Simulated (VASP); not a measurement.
Set up this calculation in VASP 6.6.1, as the native input.

```
Task                   : single point
Functional             : revPBE
Dispersion             : D3(BJ)
Potentials or basis    : VASP PAW PBE potentials, release 64 (Ti_sv, Cl)
Cutoff                 : 400 eV
k mesh                 : 12 × 12 × 1
Occupations            : gaussian, width 0.02 eV
Spin                   : no spin polarisation
Dipole correction      : yes
Further INCAR settings : ALGO = Normal; EDIFF = 1e-06; NBANDS = 20; NELMDL = -8
```

The structure of TiCl2 lies in POSCAR:

```
TiCl2
1.0
    3.4655392284      0.0000000000      0.0000000000
   -1.7327696142      3.0012450096      0.0000000000
    0.0000000000      0.0000000000     32.0000000000
Ti Cl
1 2
Direct
    0.0000000000      0.0000000000      0.5000000000
    0.3333333333      0.6666666667      0.5481322990
    0.3333333333      0.6666666667      0.4518677010
```

One way to write it, as run:

INCAR

```
SYSTEM = TiCl2
ALGO = Normal
DIPOL = 0.5 0.5 0.500
EDIFF = 1E-6
ENCUT = 400
GGA = RE
GGA_COMPAT = .False.
IDIPOL = 3
ISIF = 2
ISMEAR = 0
IVDW = 12
LASPH = .True.
LCHARG = .True.
LDIPOL = .True.
LELF = .True.
LREAL = .False.
LVACPOTAV = .True.
LVHAR = .True.
LWAVE = .False.
NBANDS = 20
NELM = 120
NELMDL = -8
PREC = Accurate
SIGMA = 0.02
```

KPOINTS

```
k-points
0
Gamma
  12 12 1
  0 0 0
```

Potentials or basis: VASP PAW PBE potentials, release 64 (Ti_sv, Cl).

Command:

```console
$ cat potpaw_PBE.64/Ti_sv/POTCAR potpaw_PBE.64/Cl/POTCAR > POTCAR
$ mpirun -np 1 vasp_std > vasp.out
```

Results of the run:

- Largest force: 0.019 eV/Å
- Band gap on the k mesh: 0.70 eV (least direct gap 0.83 eV)
- Dispersion energy per atom: -0.439 eV

Caveat: the PAW data sets were made with another functional, which shifts forces and pressure a little.

Wall time 5.2 min on 1 thread of Intel(R) Xeon(R) Processor (Emerald Rapids), with other jobs on the host, peak memory 0.37 GiB.
